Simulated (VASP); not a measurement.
# InSe2 (Pmn2_1) in VASP: notebook

InSe2 is run at these levels: PBEsol; tasks: single point.

Program: VASP 6.6.1. These are calculated values, not measurements. Logs are shortened: lines on timing, memory, paths and dates and some standing lists are left out, and cuts for length are marked.

## (1) The cell of the first run

Symmetry: Pmn2_1, No. 31, orthorhombic system. The conventional cell has a = 3.833 Å, b = 9.339 Å, c = 3.833 Å, α = 90.00°, β = 90.00°, γ = 90.00°. In (site symmetry m) has 8 Se at 2.76 to 3.44 Å within 3.6 Å. Within 4.1 Å of Se (site symmetry m) lie 5 In at 2.76 to 3.16 Å and 11 Se at 3.57 to 4.04 Å. Se (site symmetry m) has 5 Se at 2.71 to 3.57 Å and 3 In at 2.98 to 3.44 Å within 3.6 Å.

## (2) Single point, PBEsol (atoms displaced along several vibrational modes)

Input file INCAR:

```
ALGO = Normal
EDIFF = 1E-6
ENCUT = 500
GGA = PS
GGA_COMPAT = False
ISIF = 2
ISMEAR = 0
LASPH = True
LCHARG = False
LREAL = False
LWAVE = False
NBANDS = 34
NELM = 120
PREC = Accurate
SIGMA = 0.15
```

Input file KPOINTS:

```
k-points
0
Gamma
  10 10 4
```

Input file POSCAR:

```
InSe2
1.0
    3.8326248902      0.0000000000      0.0000000000
    0.0000000000      3.8326248902      0.0000000000
    0.0000000000      0.0000000000      9.3391386540
In Se
2 4
Direct
    0.0690665729      0.5000000000      0.7051305665
    0.5690665729      0.0000000000      0.2948694335
    0.0561329767      0.5000000000      0.3669976376
    0.5561329767      0.0000000000      0.6330023624
   -0.1565506715      0.0000000000     -0.0038547452
    0.3434493285      0.5000000000      0.0038547452
```

Potentials or basis: VASP PAW PBE potentials, release 64 (In_d, Se).

Started as:

```console
cat potpaw_PBE.64/In_d/POTCAR potpaw_PBE.64/Se/POTCAR > POTCAR
mpirun -np 1 vasp_std > vasp.out
```

OUTCAR:

```text
EDIFF = 1E-6
   ENCUT = 500
   GGA = PS
   ISIF = 2
   ISMEAR = 0
   LASPH = True
   LREAL = False
   NELM = 120
   PREC = Accurate

 ion  position               nearest neighbor table
   1  0.069  0.500  0.705-   4 2.76   4 2.76   4 2.83   4 2.83   6 2.98   3 3.16
   2  0.569  0.000  0.295-   3 2.76   3 2.76   3 2.83   3 2.83   5 2.98   4 3.16
   3  0.056  0.500  0.367-   2 2.76   2 2.76   2 2.83   2 2.83   1 3.16
   4  0.556  0.000  0.633-   1 2.76   1 2.76   1 2.83   1 2.83   2 3.16
   5  0.843  0.000  0.996-   6 2.71   6 2.71   6 2.71   6 2.71   2 2.98
   6  0.343  0.500  0.004-   5 2.71   5 2.71   5 2.71   5 2.71   1 2.98

  LATTYP: Found a simple tetragonal cell.
 ALAT       =     3.8326248902
 C/A-ratio  =     2.4367473785

  Lattice vectors:

 A1 = (   3.8326248902,   0.0000000000,   0.0000000000)
 A2 = (   0.0000000000,   3.8326248902,   0.0000000000)
 A3 = (   0.0000000000,   0.0000000000,   9.3391386540)

Analysis of symmetry for initial positions (statically):
=====================================================================
 Subroutine PRICEL returns:
 Original cell was already a primitive cell.

 Routine SETGRP: Setting up the symmetry group for a
 simple tetragonal supercell.

 Subroutine GETGRP returns: Found  4 space group operations
 (whereof  2 operations were pure point group operations)
 out of a pool of 16 trial point group operations.

The static configuration has the point symmetry C_1h.
 The point group associated with its full space group is C_2v.

Analysis of symmetry for dynamics (positions and initial velocities):
=====================================================================
 Subroutine PRICEL returns:
 Original cell was already a primitive cell.

 Routine SETGRP: Setting up the symmetry group for a
 simple tetragonal supercell.

 Subroutine GETGRP returns: Found  4 space group operations
 (whereof  2 operations were pure point group operations)
 out of a pool of 16 trial point group operations.

The dynamic configuration has the point symmetry C_1h.
 The point group associated with its full space group is C_2v.

 Subroutine INISYM returns: Found  4 space group operations
 (whereof  2 operations are pure point group operations),
 and found     1 'primitive' translations

----------------------------------------------------------------------------------------

                                     Primitive cell

  volume of cell :     137.1827

  direct lattice vectors                    reciprocal lattice vectors
     3.832624890  0.000000000  0.000000000     0.260917786  0.000000000  0.000000000
     0.000000000  3.832624890  0.000000000     0.000000000  0.260917786  0.000000000
     0.000000000  0.000000000  9.339138654     0.000000000  0.000000000  0.107076256

  length of vectors
     3.832624890  3.832624890  9.339138654     0.260917786  0.260917786  0.107076256

  position of ions in fractional coordinates (direct lattice)
     0.069066573  0.500000000  0.705130567
     0.569066573  0.000000000  0.294869433
     0.056132977  0.500000000  0.366997638
     0.556132977  0.000000000  0.633002362
     0.843449329  0.000000000  0.996145255
     0.343449329  0.500000000  0.003854745

  ion indices of the primitive-cell ions
   primitive index   ion index
                 1           1
                 2           2
                 3           3
                 4           4
                 5           5
                 6           6

----------------------------------------------------------------------------------------

 KPOINTS: k-points

Automatic generation of k-mesh.
 Grid dimensions read from file:
 generate k-points for:   10   10    4

 Generating k-lattice:

  Cartesian coordinates                     Fractional coordinates (reciprocal lattice)
     0.026091779  0.000000000  0.000000000     0.100000000  0.000000000  0.000000000
     0.000000000  0.026091779  0.000000000     0.000000000  0.100000000  0.000000000
     0.000000000  0.000000000  0.026769064     0.000000000  0.000000000  0.250000000

  Length of vectors
     0.026091779  0.026091779  0.026769064

  Shift w.r.t. Gamma in fractional coordinates (k-lattice)
     0.000000000  0.000000000  0.000000000

 Subroutine IBZKPT returns following result:
 ===========================================

 Found    108 irreducible k-points:

 Following reciprocal coordinates:
            Coordinates               Weight
  0.000000  0.000000  0.000000      1.000000
  0.100000  0.000000  0.000000      2.000000
  0.000000  0.100000  0.000000      2.000000
  0.200000  0.000000  0.000000      2.000000
  0.000000  0.200000  0.000000      2.000000
  0.300000  0.000000  0.000000      2.000000
[... 16 lines left out ...]
 -0.200000  0.300000  0.000000      4.000000
  0.400000  0.200000  0.000000      4.000000
 [... further k-points ...]
   k-points           NKPTS =    108   k-points in BZ     NKDIM =    108   number of bands    NBANDS=     34
   number of dos      NEDOS =    301   number of ions     NIONS =      6
   total plane-waves  NPLWV =  54880
   dimension x,y,z NGX =    28 NGY =   28 NGZ =   70
   dimension x,y,z NGXF=    56 NGYF=   56 NGZF=  140
   ions per type =               2   4
   NGX,Y,Z   is equivalent  to a cutoff of  12.15, 12.15, 12.46 a.u.
   NGXF,Y,Z  is equivalent  to a cutoff of  24.29, 24.29, 24.92 a.u.
 SYSTEM =  unknown system
   PREC   = accura    normal or accurate (medium, high low for compatibility)
   ISTART =      0    job   : 0-new  1-cont  2-samecut
   ICHARG =      2    charge: 1-file 2-atom 10-const
   ISPIN  =      1    spin polarized calculation?
   LNONCOLLINEAR =      F non collinear calculations
   LSORBIT =      F    spin-orbit coupling
   LASPH  =      T    aspherical Exc in radial PAW
   ENCUT  =  500.0 eV  36.75 Ry    6.06 a.u.   6.99  6.99 17.03*2*pi/ulx,y,z
   NELM   =    120;   NELMIN=  2; NELMDL= -5     # of ELM steps
   EDIFF  = 0.1E-05   stopping-criterion for ELM
   LREAL  =      F    real-space projection
[... 7 lines left out ...]
   TEBEG  =    0.0;   TEEND  =   0.0 temperature during run
   PSTRESS=    0.0 pullay stress
   NELECT =      50.0000    total number of electrons
   NUPDOWN=      -1.0000    fix difference up-down
   EMIN   =  10.00;   EMAX   =-10.00  energy-range for DOS
   EFERMI =   0.00;   METHOD = LEGACY
   ISMEAR =     0;   SIGMA  =   0.15  broadening in eV -4-tet -1-fermi 0-gaus
   EFERMI_NEDOS =   21; number of points for ismear=-14 and -15
   IALGO  =     38    algorithm
   IMIX   =      4    mixing-type and parameters
     AMIX     =   0.40;   BMIX     =  1.00
     AMIX_MAG =   1.60;   BMIX_MAG =  1.00
  volume/ion in A,a.u.               =      22.86       154.29
  Fermi-wavevector in a.u.,A,eV,Ry     =   1.169405  2.209855 18.606082  1.367508
  Thomas-Fermi vector in A             =   2.305878
   LORBIT       =      0    0 simple, 1 ext, 2 COOP (PROOUT), +10 PAW based schemes
   GGA     = PS    functional components
   LHFCALC =     F    Hartree Fock is set to
   AEXX    =    0.0000 exact exchange contribution
   IVDW    =     0    specifies the selected vdW correction
   LEPSILON=     F    determine dielectric tensor
   LRPA    =     F    only Hartree local field effects (RPA)
 non-spin polarized calculation
 Gauss-broadening in eV      SIGMA  =   0.15
  energy-cutoff  :      500.00
  volume of cell :      137.18
 maximum number of plane-waves:      3504
   NGX = 13   NGY = 13   NGZ = 35

 number of electron      49.9999989 magnetization

 Free energy of the ion-electron system (eV)
  ---------------------------------------------------
  ext. energy  EPLUGINS =         0.00000000
  ---------------------------------------------------
  free energy    TOTEN  =       -22.87750971 eV

  energy without entropy =      -22.85717447  energy(sigma->0) =      -22.86734209

 E-fermi :   5.6999     XC(G=0): -10.3222

 val. band max:        5.6951989974   @ k =   0.0000   0.0000   0.2500
 cond. band min:       5.7081421762   @ k =   0.2000   0.1000   0.0000
 fundamental gap:      0.0129431787
 Fermi energy:         5.6999246795

 k-point     1 :       0.0000    0.0000    0.0000
  band No.  band energies     occupation
      1      -9.9255      2.00000
      2      -9.0641      2.00000
      3      -8.9926      2.00000
      4      -8.8085      2.00000
      5      -8.8047      2.00000
      6      -8.7534      2.00000
[... 26 lines left out ...]
     33      11.4520      0.00000
     34      11.7920      0.00000

 k-point     2 :       0.1000    0.0000    0.0000
  band No.  band energies     occupation
      1      -9.8437      2.00000
      2      -9.0461      2.00000
      3      -8.9668      2.00000
      4      -8.8018      2.00000
      5      -8.7976      2.00000
      6      -8.7576      2.00000
[... 26 lines left out ...]
     33      11.4811      0.00000
     34      11.6288      0.00000

 k-point     3 :       0.0000    0.1000    0.0000
  band No.  band energies     occupation
      1      -9.8437      2.00000
      2      -9.0460      2.00000
      3      -8.9667      2.00000
      4      -8.8019      2.00000
      5      -8.7980      2.00000
      6      -8.7604      2.00000
[... 26 lines left out ...]
     33      11.2842      0.00000
     34      11.9635      0.00000
[... 704 lines left out ...]
 k-point    23 :      -0.2000    0.3000    0.0000
  band No.  band energies     occupation
      1      -9.0485      2.00000
      2      -9.0107      2.00000
      3      -8.9702      2.00000
      4      -8.8004      2.00000
      5      -8.7722      2.00000
      6      -8.7686      2.00000
[... 26 lines left out ...]
     33      11.0878      0.00000
     34      11.8992      0.00000

 k-point    24 :       0.4000    0.2000    0.0000
  band No.  band energies     occupation
      1      -9.0262      2.00000
      2      -9.0187      2.00000
      3      -8.8716      2.00000
      4      -8.8047      2.00000
      5      -8.7911      2.00000
      6      -8.7868      2.00000
[... 26 lines left out ...]
     33      11.4857      0.00000
     34      11.8872      0.00000

 [... further k-points ...]

------------------------ aborting loop because EDIFF is reached ----------------------------------------

  FORCE on cell =-STRESS in cart. coord.  units (eV):
  Direction    XX          YY          ZZ          XY          YZ          ZX
  --------------------------------------------------------------------------------------
  -------------------------------------------------------------------------------------
  Total        0.1658244      1.3499307      0.3273895      0.0000000      0.0000000      0.0000000
  in kB        1.9366873     15.7660394      3.8236299      0.0000000      0.0000000      0.0000000
  external PRESSURE =       7.1754522 kB  Pullay stress =       0.0000000 kB

 VOLUME and BASIS-vectors are now :
 -----------------------------------------------------------------------------
  energy-cutoff  :      500.00
  volume of cell :      137.18
      direct lattice vectors                 reciprocal lattice vectors
     3.832624890  0.000000000  0.000000000     0.260917786  0.000000000  0.000000000
     0.000000000  3.832624890  0.000000000     0.000000000  0.260917786  0.000000000
     0.000000000  0.000000000  9.339138654     0.000000000  0.000000000  0.107076256

 POSITION                                       TOTAL-FORCE (eV/Angst)
 -----------------------------------------------------------------------------------
      0.26471      1.91631      6.58531         0.036823      0.000000      0.039938
      2.18102      0.00000      2.75383         0.036823      0.000000     -0.039938
      0.21514      1.91631      3.42744         0.146348      0.000000     -0.045646
      2.13145      0.00000      5.91170         0.146348      0.000000      0.045646
      3.23262      0.00000      9.30314        -0.183171      0.000000      0.482959
      1.31631      1.91631      0.03600        -0.183171      0.000000     -0.482959
 -----------------------------------------------------------------------------------
    total drift:                               -0.000993      0.000000     -0.000007

  FREE ENERGIE OF THE ION-ELECTRON SYSTEM (eV)
  ---------------------------------------------------
  free  energy   TOTEN  =       -22.8775097143 eV

  energy  without entropy=      -22.8571744727  energy(sigma->0) =      -22.86734209
```

Wall time 11 min (1 thread of Oxide Virtual Turin-like, shared host); peak memory 0.45 GiB.

Results:

| Item | Value |
| --- | --- |
| Free energy | -22.8775 eV |
| Pressure | 0.7 GPa |
| Largest force | 0.517 eV/Å |
| Band gap on the k mesh | zero (bands 25 and 26 overlap by 2.02 eV) |

Forces on the atoms (eV/Å):
```
In   0.037  0.000  0.040
In   0.037  0.000 -0.040
Se   0.146  0.000 -0.046
Se   0.146  0.000  0.046
Se  -0.183  0.000  0.483
Se  -0.183  0.000 -0.483
```

Caveat: the cell differs from its parent crystal (atoms displaced along several vibrational modes); the PAW data sets were made with another functional, which shifts forces and pressure a little; spin-orbit coupling is left out, which moves the levels of the heavy elements.

[end of part 1 of 2]

The gap in the log of VASP goes by the Fermi energy; the results here count the filled bands.